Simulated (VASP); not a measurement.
A run of VASP 6.6.1:

INCAR

```
ALGO = Normal
EDIFF = 1E-6
EDIFFG = -0.04
ENCUT = 600
GGA = PE
IBRION = 2
ISIF = 4
ISMEAR = 0
LASPH = T
LCHARG = F
LREAL = F
LWAVE = F
NELM = 60
NSW = 60
PREC = Accurate
SIGMA = 0.05
```

File KPOINTS:

```
k-points
0
Gamma
  6 6 6
```

The input POSCAR:

```
NaAcO2
1.0
    1.9033694752      1.0989108788      5.8741406625
   -1.9033694752      1.0989108788      5.8741406625
    0.0000000000     -2.1978217577      5.8741406625
Na Ac O
1 1 2
Direct
    0.5000000000      0.5000000000      0.5000000000
    0.0000000000      0.0000000000      0.0000000000
    0.2636317238      0.2636317238      0.2636317238
    0.7363682762      0.7363682762      0.7363682762
```

Potentials or basis: VASP PAW PBE potentials, release 64 (Na_pv, Ac, O).

Launch:

```sh
$ cat potpaw_PBE.64/Na_pv/POTCAR potpaw_PBE.64/Ac/POTCAR potpaw_PBE.64/O/POTCAR > POTCAR
$ mpirun -np 1 vasp_std > vasp.out
```

Hardware: 1 thread of Intel(R) Xeon(R) 6975P-C (Granite Rapids), on a shared host.

Problem. Estimate the wall time of this run.

Solution. Wall time 3 min on 1 thread of Intel(R) Xeon(R) 6975P-C (Granite Rapids), on a shared host, peak memory 0.41 GiB. Counts: scf iterations 29, k points 32, ion steps 3.
